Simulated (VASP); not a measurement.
# TeWSe in VASP: notebook

The runs below take TeWSe through single point, with PBE+D3(BJ).

Program: VASP 6.6.1. These are calculated values, not measurements. Logs are shortened: lines on timing, memory, paths and dates and some standing lists are left out, and cuts for length are marked.

## Step 1: The cell of the first run

The cell holds a slab with vacuum, 3 atoms: a = 3.755 Å, b = 3.755 Å, c = 32.000 Å, α = 90.00°, β = 90.00°, γ = 120.00°.

## Step 2: Single point, PBE+D3(BJ)

INCAR reads:

```
PREC = Accurate
ENCUT = 400
EDIFF = 1E-6
ISMEAR = 0
SIGMA = 0.1
LREAL = False
LASPH = True
NELM = 120
ALGO = Normal
ISIF = 2
LWAVE = False
LCHARG = False
LDIPOL = True
IDIPOL = 3
DIPOL = 0.5 0.5 0.500
GGA = PE
IVDW = 12
NBANDS = 20
GGA_COMPAT = False
NELMDL = -8
```

KPOINTS reads:

```
Automatic mesh
0
Gamma
  6 6 1
```

POSCAR reads:

```
TeWSe
1.0
    3.7552347200      0.0000000000      0.0000000000
   -1.8776173600      3.2521286647      0.0000000000
    0.0000000000      0.0000000000     32.0000000000
W Se Te
1 1 1
Direct
    0.0000000000      0.0000000000      0.5000000000
    0.3333333333      0.6666666667      0.5550858780
    0.3333333333      0.6666666667      0.4449141220
```

Potentials or basis: VASP PAW PBE potentials, release 64 (W_sv, Se, Te).

On the command line:

```console
$ cat potpaw_PBE.64/W_sv/POTCAR potpaw_PBE.64/Se/POTCAR potpaw_PBE.64/Te/POTCAR > POTCAR
$ mpirun -np 1 vasp_std > vasp.out
```

OUTCAR:

```text
PREC = Accurate
   ENCUT = 400
   EDIFF = 1E-6
   ISMEAR = 0
   LREAL = False
   LASPH = True
   NELM = 120
   ISIF = 2
   GGA = PE
   IVDW = 12
   NELMDL = -8
 IVDW          = 12

 ion  position               nearest neighbor table
   1  0.000  0.000  0.500-   2 2.79   3 2.79   2 2.79   3 2.79   2 2.79   3 2.79
   2  0.333  0.667  0.555-   1 2.79   1 2.79   1 2.79
   3  0.333  0.667  0.445-   1 2.79   1 2.79   1 2.79

  LATTYP: Found a hexagonal cell.
 ALAT       =     3.7552347200
 C/A-ratio  =     8.5214380421

  Lattice vectors:

 A1 = (   3.7552347200,   0.0000000000,   0.0000000000)
 A2 = (  -1.8776173600,   3.2521286647,   0.0000000000)
 A3 = (   0.0000000000,   0.0000000000,  32.0000000000)

Analysis of symmetry for initial positions (statically):
=====================================================================
 Subroutine PRICEL returns:
 Original cell was already a primitive cell.

 Routine SETGRP: Setting up the symmetry group for a
 hexagonal supercell.

 Subroutine GETGRP returns: Found  6 space group operations
 (whereof  6 operations were pure point group operations)
 out of a pool of 24 trial point group operations.

The static configuration has the point symmetry C_3v.

Analysis of symmetry for dynamics (positions and initial velocities):
=====================================================================
 Subroutine PRICEL returns:
 Original cell was already a primitive cell.

 Routine SETGRP: Setting up the symmetry group for a
 hexagonal supercell.

 Subroutine GETGRP returns: Found  6 space group operations
 (whereof  6 operations were pure point group operations)
 out of a pool of 24 trial point group operations.

The dynamic configuration has the point symmetry C_3v.

 Subroutine INISYM returns: Found  6 space group operations
 (whereof  6 operations are pure point group operations),
 and found     1 'primitive' translations

----------------------------------------------------------------------------------------

                                     Primitive cell

  volume of cell :     390.8002

  direct lattice vectors                    reciprocal lattice vectors
     3.755234720  0.000000000  0.000000000     0.266294939  0.153745455  0.000000000
    -1.877617360  3.252128665  0.000000000     0.000000000  0.307490909  0.000000000
     0.000000000  0.000000000 32.000000000     0.000000000  0.000000000  0.031250000

  length of vectors
     3.755234720  3.755234720 32.000000000     0.307490909  0.307490909  0.031250000

  position of ions in fractional coordinates (direct lattice)
     0.000000000  0.000000000  0.500000000
     0.333333333  0.666666667  0.555085878
[... 67 lines left out ...]
   ISIF   =      2    stress and relaxation
   ISYM   =      2    0-nonsym 1-usesym 2-fastsym
   POTIM  = 0.5000    time-step for ionic-motion
   TEBEG  =    0.0;   TEEND  =   0.0 temperature during run
   PSTRESS=    0.0 pullay stress
   NELECT =      26.0000    total number of electrons
   NUPDOWN=      -1.0000    fix difference up-down
   EMIN   =  10.00;   EMAX   =-10.00  energy-range for DOS
   EFERMI =   0.00;   METHOD = LEGACY
   ISMEAR =     0;   SIGMA  =   0.10  broadening in eV -4-tet -1-fermi 0-gaus
   EFERMI_NEDOS =   21; number of points for ismear=-14 and -15
   IALGO  =     38    algorithm
   IMIX   =      4    mixing-type and parameters
     AMIX     =   0.40;   BMIX     =  1.00
     AMIX_MAG =   1.60;   BMIX_MAG =  1.00
  volume/ion in A,a.u.               =     130.27       879.08
  Fermi-wavevector in a.u.,A,eV,Ry     =   0.663358  1.253564  5.987152  0.440043
  Thomas-Fermi vector in A             =   1.736712
   LORBIT       =      0    0 simple, 1 ext, 2 COOP (PROOUT), +10 PAW based schemes
   GGA     = PE    functional components
   LHFCALC =     F    Hartree Fock is set to
   AEXX    =    0.0000 exact exchange contribution
   IVDW    =    12    specifies the selected vdW correction
   LEPSILON=     F    determine dielectric tensor
   LRPA    =     F    only Hartree local field effects (RPA)
 non-spin polarized calculation
 Gauss-broadening in eV      SIGMA  =   0.10
  energy-cutoff  :      400.00
  volume of cell :      390.80
 maximum number of plane-waves:      7148
   NGX = 13   NGY = 13   NGZ =105

 number of electron      26.0000004 magnetization

 dipolmoment           0.000000      0.000000      0.037297 electrons x Angstroem

 Free energy of the ion-electron system (eV)
  ---------------------------------------------------
  ext. energy  EPLUGINS =         0.00000000
  ---------------------------------------------------
  free energy    TOTEN  =       -19.58843576 eV

  energy without entropy =      -19.58843573  energy(sigma->0) =      -19.58843575

 E-fermi :  -2.6345     XC(G=0):  -2.4026

 val. band max:       -2.9760296416   @ k =   0.0000   0.0000   0.0000
 cond. band min:      -2.2840917908   @ k =   0.3333   0.3333   0.0000
 fundamental gap:      0.6919378508
 Fermi energy:        -2.6345167203

 k-point     1 :       0.0000    0.0000    0.0000
  band No.  band energies     occupation
      1     -77.3754      2.00000
      2     -41.5008      2.00000
      3     -41.5008      2.00000
      4     -41.4287      2.00000
      5     -15.9372      2.00000
      6     -14.6430      2.00000
[... 150 lines left out ...]
     19       2.0724      0.00000
     20       4.7030      0.00000

------------------------ aborting loop because EDIFF is reached ----------------------------------------

 vacuum level on the upper side and lower side of the slab       (xc-potential included)         0.265        -0.278

 Edisp (eV)   -0.98707

 E8    (eV) :    -0.4857

  FORCE on cell =-STRESS in cart. coord.  units (eV):
  Direction    XX          YY          ZZ          XY          YZ          ZX
  --------------------------------------------------------------------------------------
  -------------------------------------------------------------------------------------
  Total      -8.23608    -8.23608    -5.30011    -0.00000    -0.00000    -0.00000
  in kB     -33.76576   -33.76576   -21.72903    -0.00000    -0.00000    -0.00000
  external pressure =      -29.75 kB  Pullay stress =        0.00 kB

 VOLUME and BASIS-vectors are now :
 -----------------------------------------------------------------------------
  energy-cutoff  :      400.00
  volume of cell :      390.80
      direct lattice vectors                 reciprocal lattice vectors
     3.755234720  0.000000000  0.000000000     0.266294939  0.153745455  0.000000000
    -1.877617360  3.252128665  0.000000000     0.000000000  0.307490909  0.000000000
     0.000000000  0.000000000 32.000000000     0.000000000  0.000000000  0.031250000

 POSITION                                       TOTAL-FORCE (eV/Angst)
 -----------------------------------------------------------------------------------
      0.00000      0.00000     16.00000        -0.000000     -0.000000      1.812185
     -0.00000      2.16809     17.76275         0.000000      0.000000     -2.403509
     -0.00000      2.16809     14.23725        -0.000000      0.000000      0.591324
 -----------------------------------------------------------------------------------
    total drift:                                0.000000     -0.000000      0.000066

  FREE ENERGIE OF THE ION-ELECTRON SYSTEM (eV)
  ---------------------------------------------------
  free  energy   TOTEN  =       -20.5755106421 eV

  energy  without entropy=      -20.5755106132  energy(sigma->0) =      -20.57551063

 vacuum level on the upper side and lower side of the slab         2.380         1.827
```

OSZICAR:

```text
N       E                     dE             d eps       ncg     rms          rms(c)
DAV:   1     0.131880392550E+03    0.13188E+03   -0.10827E+04   368   0.752E+02
DAV:   2    -0.696745372279E+01   -0.13885E+03   -0.13622E+03   404   0.176E+02
DAV:   3    -0.205513034763E+02   -0.13584E+02   -0.13498E+02   376   0.518E+01
[... 18 lines left out ...]
DAV:  22    -0.195884230032E+02   -0.24332E-04   -0.62100E-07   280   0.261E-03    0.919E-04
DAV:  23    -0.195884303090E+02   -0.73058E-05   -0.11172E-07   268   0.992E-04    0.732E-04
DAV:  24    -0.195884340168E+02   -0.37078E-05   -0.66414E-08   224   0.862E-04    0.188E-04
DAV:  25    -0.195884351643E+02   -0.11476E-05   -0.19415E-08   208   0.435E-04    0.214E-04
DAV:  26    -0.195884357626E+02   -0.59829E-06   -0.74703E-09   200   0.258E-04
   1 F= -.20575511E+02 E0= -.20575511E+02  d E =-.288613E-07
```

Run time: 85 s. Hardware: 1 thread of Intel Xeon (Emerald Rapids), shared host; peak memory 0.35 GiB.

What came out:

```yaml
Free_energy: -20.5755 eV
Largest_force: 2.404 eV/Å
Band_gap_on_the_k_mesh: 0.69 eV (least direct gap 0.74 eV)
Dispersion_energy_per_atom: -0.329 eV
```

Forces on the atoms (eV/Å):
```
W    0.000  0.000  1.812
Se   0.000  0.000 -2.404
Te   0.000  0.000  0.591
```

Levels at points of the mesh, in eV from the valence-band top:
| k point | band 10 | band 11 | band 12 | band 13 | band 14 | band 15 | band 16 | band 17 |
| --- | --- | --- | --- | --- | --- | --- | --- | --- |
| (0.00, 0.00, 0.00) | -1.36 | -1.22 | -1.22 | 0.00 | 1.81 | 1.81 | 2.78 | 2.78 |
| (0.50, 0.00, 0.00) | -2.43 | -1.46 | -1.12 | -0.65 | 1.28 | 1.47 | 2.87 | 3.30 |

Caveat: spin-orbit coupling is left out, which moves the levels of the heavy elements.

## Step 3: Single point, PBE+D3(BJ)

This run uses another cell than the first one.

INCAR reads:

```
ALGO     = Normal         # electronic algorithm
DIPOL    = 0.5 0.5 0.531
EDIFF    = 1E-6           # SCF threshold, eV
ENCUT    = 400            # plane-wave cutoff, eV
GGA      = PE             # functional
GGA_COMPAT= F            
IDIPOL   = 3            
ISIF     = 2              # what is computed and relaxed
ISMEAR   = 0              # smearing method
IVDW     = 12             # dispersion correction
LASPH    = T              # aspherical terms in the spheres
LCHARG   = F              # write CHGCAR
LDIPOL   = T            
LREAL    = F              # projectors in reciprocal space
LWAVE    = F              # write WAVECAR
NBANDS   = 20             # bands
NELM     = 120            # most SCF steps
NELMDL   = -8           
PREC     = Accurate       # precision mode
SIGMA    = 0.05           # smearing width, eV
```

KPOINTS reads:

```
k-points
0
Gamma
  9 9 1
```

POSCAR reads:

```
TeWSe
1.0
    3.3961144824      0.0000000000      0.0000000000
   -1.6980572412      2.9411214159      0.0000000000
    0.0000000000      0.0000000000     24.5253017664
W Se Te
1 1 1
Direct
    0.0000000000      0.0000000000      0.5277813649
    0.3333333333      0.6666666667      0.4612644929
    0.3333333333      0.6666666667      0.6044900857
```

Potentials or basis: VASP PAW PBE potentials, release 64 (W_sv, Se, Te).

On the command line:

```console
$ cat potpaw_PBE.64/W_sv/POTCAR potpaw_PBE.64/Se/POTCAR potpaw_PBE.64/Te/POTCAR > POTCAR
$ mpirun -np 1 vasp_std > vasp.out
```

OUTCAR:

```text
EDIFF = 1E-6
   ENCUT = 400
   GGA = PE
   ISIF = 2
   ISMEAR = 0
   IVDW = 12
   LASPH = T
   LREAL = F
   NELM = 120
   NELMDL = -8
   PREC = Accurate
 IVDW          = 12

 ion  position               nearest neighbor table
   1  0.000  0.000  0.528-   2 2.55   2 2.55   2 2.55   3 2.72   3 2.72   3 2.72
   2  0.333  0.667  0.461-   1 2.55   1 2.55   1 2.55
   3  0.333  0.667  0.604-   1 2.72   1 2.72   1 2.72

  LATTYP: Found a hexagonal cell.
 ALAT       =     3.3961144824
 C/A-ratio  =     7.2215768619

  Lattice vectors:

 A1 = (   3.3961144824,   0.0000000000,   0.0000000000)
 A2 = (  -1.6980572412,   2.9411214159,   0.0000000000)
 A3 = (   0.0000000000,   0.0000000000,  24.5253017664)

Analysis of symmetry for initial positions (statically):
=====================================================================
 Subroutine PRICEL returns:
 Original cell was already a primitive cell.

 Routine SETGRP: Setting up the symmetry group for a
 hexagonal supercell.

 Subroutine GETGRP returns: Found  6 space group operations
 (whereof  6 operations were pure point group operations)
[... 158 lines left out ...]
 val. band max:       -1.6118610133   @ k =   0.3333   0.3333   0.0000
 cond. band min:      -0.1322863184   @ k =   0.3333   0.3333   0.0000
 fundamental gap:      1.4795746949
 Fermi energy:        -1.3633177219

 k-point     1 :       0.0000    0.0000    0.0000
  band No.  band energies     occupation
      1     -75.5285      2.00000
      2     -39.7695      2.00000
      3     -39.6653      2.00000
      4     -39.6653      2.00000
      5     -15.7059      2.00000
      6     -14.2417      2.00000
[... 265 lines left out ...]
     19       4.2267      0.00000
     20       6.4899      0.00000

------------------------ aborting loop because EDIFF is reached ----------------------------------------

 vacuum level on the upper side and lower side of the slab       (xc-potential included)        -0.345         0.331

 Edisp (eV)   -1.09120

 E8    (eV) :    -0.5326

  FORCE on cell =-STRESS in cart. coord.  units (eV):
  Direction    XX          YY          ZZ          XY          YZ          ZX
  --------------------------------------------------------------------------------------
  -------------------------------------------------------------------------------------
  Total       0.03864     0.03864     0.08163     0.00000     0.00000     0.00000
  in kB       0.25275     0.25275     0.53386     0.00000     0.00000     0.00000
  external pressure =        0.35 kB  Pullay stress =        0.00 kB

 VOLUME and BASIS-vectors are now :
 -----------------------------------------------------------------------------
  energy-cutoff  :      400.00
  volume of cell :      244.97
      direct lattice vectors                 reciprocal lattice vectors
     3.396114482  0.000000000  0.000000000     0.294454149  0.170003182  0.000000000
    -1.698057241  2.941121416  0.000000000     0.000000000  0.340006364  0.000000000
     0.000000000  0.000000000 24.525301766     0.000000000  0.000000000  0.040774218

 POSITION                                       TOTAL-FORCE (eV/Angst)
 -----------------------------------------------------------------------------------
      0.00000      0.00000     12.94400        -0.000000      0.000000      0.023939
     -0.00000      1.96075     11.31265         0.000000      0.000000     -0.043189
     -0.00000      1.96075     14.82530        -0.000000     -0.000000      0.019249
 -----------------------------------------------------------------------------------
    total drift:                                0.000000     -0.000000      0.000281

  FREE ENERGIE OF THE ION-ELECTRON SYSTEM (eV)
  ---------------------------------------------------
  free  energy   TOTEN  =       -21.5185311523 eV

  energy  without entropy=      -21.5185311523  energy(sigma->0) =      -21.51853115

 vacuum level on the upper side and lower side of the slab         2.929         3.610
```

Wall time 68 s (1 thread of Intel Xeon (Emerald Rapids), shared host); peak memory 0.31 GiB.

Results:

| Item | Value |
| --- | --- |
| Free energy | -21.5185 eV |
| Largest force | 0.043 eV/Å |
| Band gap on the k mesh | 1.48 eV |
| Dispersion energy per atom | -0.364 eV |

Forces on the atoms (eV/Å):
```
W    0.000  0.000  0.024
Se   0.000  0.000 -0.043
Te   0.000  0.000  0.019
```

Caveat: spin-orbit coupling is left out, which moves the levels of the heavy elements.
